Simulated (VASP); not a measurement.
# InCoB3 (Cmcm) in VASP: a series of runs, part 2 of 2

VASP 6.6.1.

### 4 Single point, RPBE

INCAR reads:

```
SYSTEM = InCoB3
ALGO     = Normal         ! electronic algorithm
EDIFF    = 1E-6           ! SCF threshold, eV
ENCUT    = 520            ! plane-wave cutoff, eV
GGA      = RP             ! functional
ISIF     = 2              ! what is computed and relaxed
ISMEAR   = 0              ! smearing method
LASPH    = .TRUE.         ! aspherical terms in the spheres
LCHARG   = .TRUE.         ! write CHGCAR
LELF     = .TRUE.         ! ELF
LREAL    = .FALSE.        ! projectors in reciprocal space
LVHAR    = .TRUE.       
LWAVE    = .FALSE.        ! write WAVECAR
NBANDS   = 42             ! bands
NELM     = 60             ! most SCF steps
PREC     = Accurate       ! precision mode
SIGMA    = 0.0536         ! smearing width, eV
```

KPOINTS reads:

```
k-points
0
G
  6 6 6
  0 0 0
```

POSCAR reads:

```
InCoB3
1.0
    3.3244960000      0.0000000000      0.0000000000
    1.6622480000     -9.5962020000      0.0000000000
    0.0000000000      0.0000000000     -3.2588810000
Co B In
2 6 2
Direct
    0.2050000000      0.5900000000      0.7500000000
    0.7950000000      0.4100000000      0.2500000000
    0.6530000000      0.6940000000      0.7500000000
    0.3470000000      0.3060000000      0.2500000000
    0.3260000000      0.3480000000      0.7500000000
    0.6740000000      0.6520000000      0.2500000000
    0.5250000000      0.9500000000      0.7500000000
    0.4750000000      0.0500000000      0.2500000000
    0.9280000000      0.1440000000      0.7500000000
    0.0720000000      0.8560000000      0.2500000000
```

Potentials or basis: VASP PAW PBE potentials, release 64 (Co, B, In_d).

Launch:

```
$ cat potpaw_PBE.64/Co/POTCAR potpaw_PBE.64/B/POTCAR potpaw_PBE.64/In_d/POTCAR > POTCAR
$ mpirun -np 1 vasp_std > vasp.out
```

OUTCAR:

```text
SYSTEM = InCoB3
   EDIFF = 1E-6
   ENCUT = 520
   GGA = RP
   ISIF = 2
   ISMEAR = 0
   LASPH = .TRUE.
   LREAL = .FALSE.
   NELM = 60
   PREC = Accurate

 ion  position               nearest neighbor table
   1  0.205  0.590  0.750-   3 1.94   3 1.94   5 2.32   6 2.40   6 2.40   6 2.40   6 2.40   2 2.90
                             2 2.90   2 2.90   2 2.90  10 3.03  10 3.03
   2  0.795  0.410  0.250-   4 1.94   4 1.94   6 2.32   5 2.40   5 2.40   5 2.40   5 2.40   1 2.90
                             1 2.90   1 2.90   1 2.90   9 3.03   9 3.03
   3  0.653  0.694  0.750-   6 1.68   6 1.68   1 1.94   1 1.94  10 2.80  10 2.80  10 2.80  10 2.80
[... 1317 lines left out ...]
  external PRESSURE =      57.7813332 kB  Pullay stress =       0.0000000 kB

 VOLUME and BASIS-vectors are now :
 -----------------------------------------------------------------------------
  energy-cutoff  :      520.00
  volume of cell :      103.97
      direct lattice vectors                 reciprocal lattice vectors
     3.324496000  0.000000000  0.000000000     0.300797474  0.052103947  0.000000000
     1.662248000 -9.596202000  0.000000000     0.000000000 -0.104207894  0.000000000
     0.000000000  0.000000000 -3.258881000     0.000000000  0.000000000 -0.306853794

 POSITION                                       TOTAL-FORCE (eV/Angst)
 -----------------------------------------------------------------------------------
      1.66225     -5.66176     -2.44416         0.000000      2.039476      0.000000
      3.32450     -3.93444     -0.81472         0.000000     -2.039476      0.000000
      3.32450     -6.65976     -2.44416         0.000000     -1.391385     -0.000000
      1.66225     -2.93644     -0.81472         0.000000      1.391385      0.000000
      1.66225     -3.33948     -2.44416         0.000000     -1.909494      0.000000
      3.32450     -6.25672     -0.81472         0.000000      1.909494      0.000000
      3.32450     -9.11639     -2.44416         0.000000     -1.397054      0.000000
      1.66225     -0.47981     -0.81472        -0.000000      1.397054     -0.000000
      3.32450     -1.38185     -2.44416         0.000000     -1.522853     -0.000000
      1.66225     -8.21435     -0.81472         0.000000      1.522853      0.000000
 -----------------------------------------------------------------------------------
    total drift:                                0.000000     -0.000000      0.000000

  FREE ENERGIE OF THE ION-ELECTRON SYSTEM (eV)
  ---------------------------------------------------
  free  energy   TOTEN  =       -49.3610667649 eV

  energy  without entropy=      -49.3520760391  energy(sigma->0) =      -49.35657140
```

It took 3.4 min on 1 thread of AMD EPYC 9R45 (Zen 5), shared host; peak memory 0.31 GiB.

Results:

```
Free energy            : -49.3611 eV
Pressure               : 5.8 GPa
Largest force          : 2.039 eV/Å
Band gap on the k mesh : zero (bands 31 and 32 overlap by 1.37 eV)
```

Forces in eV/Å, atoms in the order of the input:
```
Co   0.000  2.039  0.000
Co   0.000 -2.039  0.000
B    0.000 -1.391  0.000
B    0.000  1.391  0.000
B    0.000 -1.909  0.000
B    0.000  1.909  0.000
B    0.000 -1.397  0.000
B    0.000  1.397  0.000
In   0.000 -1.523  0.000
In   0.000  1.523  0.000
```

Stress tensor (GPa, compression positive):
```
19.03  0.00  0.00
 0.00  8.22  0.00
 0.00  0.00 -9.92
```

Levels at points of the mesh, in eV from the Fermi level:
```tsv
k point	band 29	band 30	band 31	band 32	band 33	band 34
(0.00, 0.00, 0.00)	-0.54	0.07	0.27	1.47	1.69	1.97
(0.50, 0.00, 0.00)	-0.94	-0.77	-0.14	0.31	0.33	1.68
(0.00, 0.50, 0.00)	-0.53	-0.28	0.09	1.25	1.83	1.97
(0.00, 0.00, 0.50)	-0.30	-0.30	1.01	1.01	2.81	2.81
(0.50, 0.00, 0.50)	-1.16	-1.16	-0.28	-0.28	0.30	0.30
(0.00, 0.50, 0.50)	-0.08	-0.08	1.03	1.03	1.65	1.65
```

Caveat: the stress differs along the axes, from -10 to 19 GPa; the PAW data sets were made with another functional, which shifts forces and pressure a little; spin-orbit coupling is left out, which moves the levels of the heavy elements; the run has no spin polarisation. Spin polarisation is off, so any magnetic state and its effect on volume and gap are missing.

### 5 Single point, LDA

INCAR reads:

```
ALGO = Normal
EDIFF = 1E-7
ENCUT = 520
GGA = CA
ISIF = 2
ISMEAR = 0
LASPH = T
LCHARG = F
LREAL = F
LWAVE = F
NBANDS = 42
NELM = 60
PREC = Accurate
SIGMA = 0.0536
```

KPOINTS reads:

```
k-points
0
Gamma
  6 6 6
```

POSCAR is that of step 4.

Potentials or basis: VASP PAW LDA potentials, release 64 (Co, B, In_d).

Launch:

```
$ cat potpaw_LDA.64/Co/POTCAR potpaw_LDA.64/B/POTCAR potpaw_LDA.64/In_d/POTCAR > POTCAR
$ mpirun -np 1 vasp_std > vasp.out
```

It took 3.9 min on 1 thread of AMD EPYC 9R45 (Zen 5), shared host; peak memory 0.28 GiB.

It converged, with:

| Quantity | Value |
| --- | --- |
| Free energy | -61.3334 eV |
| Pressure | -7.1 GPa |
| Largest force | 1.916 eV/Å |
| Band gap on the k mesh | zero (bands 31 and 32 overlap by 1.38 eV) |

Forces in eV/Å, atoms in the order of the input:
```
Co   0.000  1.760  0.000
Co   0.000 -1.760  0.000
B    0.000 -0.952  0.000
B    0.000  0.952  0.000
B    0.000 -1.916  0.000
B    0.000  1.916  0.000
B    0.000 -1.530  0.000
B    0.000  1.530  0.000
In   0.000 -1.439  0.000
In   0.000  1.439  0.000
```

Stress tensor (GPa, compression positive):
```
  4.91   0.00   0.00
  0.00  -4.26   0.00
  0.00   0.00 -22.03
```

Levels at points of the mesh, in eV from the Fermi level:
| k point | band 27 | band 28 | band 29 | band 30 | band 31 | band 32 | band 33 | band 34 | band 35 | band 36 |
| --- | --- | --- | --- | --- | --- | --- | --- | --- | --- | --- |
| (0.00, 0.00, 0.00) | -1.01 | -0.90 | -0.56 | 0.08 | 0.29 | 1.49 | 1.69 | 2.07 | 2.29 | 3.23 |
| (0.50, 0.00, 0.00) | -1.38 | -0.94 | -0.93 | -0.78 | -0.09 | 0.29 | 0.31 | 1.71 | 2.84 | 3.19 |
| (0.00, 0.50, 0.00) | -1.01 | -0.90 | -0.52 | -0.28 | 0.10 | 1.23 | 1.83 | 2.06 | 2.78 | 3.51 |
| (0.00, 0.00, 0.50) | -0.68 | -0.68 | -0.29 | -0.29 | 1.02 | 1.02 | 2.70 | 2.70 | 3.06 | 3.06 |
| (0.50, 0.00, 0.50) | -1.81 | -1.81 | -1.15 | -1.15 | -0.30 | -0.30 | 0.29 | 0.29 | 1.23 | 1.23 |
| (0.00, 0.50, 0.50) | -0.54 | -0.54 | -0.07 | -0.07 | 1.03 | 1.03 | 1.62 | 1.62 | 3.20 | 3.20 |

Caveat: the stress differs along the axes, from -22 to 5 GPa; spin-orbit coupling is left out, which moves the levels of the heavy elements; the run has no spin polarisation; forces of over 1 eV/Å act on the atoms, so gaps and moduli don't describe the material at rest. Spin polarisation is off, so any magnetic state and its effect on volume and gap are missing.

### 6 Summary

| level | potentials or basis | gap on the mesh (eV) | pressure (GPa) | largest force (eV/Å) |
| --- | --- | --- | --- | --- |
| PBE | VASP PAW PBE potentials, release 64 (Co, B, In_d) | none | 2.2 | 1.98 |
| RPBE | VASP PAW PBE potentials, release 64 (Co, B, In_d) | none | 5.8 | 2.04 |
| LDA | VASP PAW LDA potentials, release 64 (Co, B, In_d) | none | -7.1 | 1.92 |

Alike in all rows: task single point; no spin polarisation; cell as given; k mesh 6 × 6 × 6; cutoff (eV) 520; smearing gaussian 0.0536 eV.

Caveats: spin-orbit coupling is left out, which moves the levels of the heavy elements; the run has no spin polarisation; forces of over 1 eV/Å act on the atoms, so gaps and moduli don't describe the material at rest (at least some runs); the stress differs along the axes, from -14 to 15 GPa (at least some runs); the stress differs along the axes, from -10 to 19 GPa (at least some runs); the PAW data sets were made with another functional, which shifts forces and pressure a little (at least some runs); the stress differs along the axes, from -22 to 5 GPa (at least some runs).

Absolute energies hang on the potentials; compare differences alone.
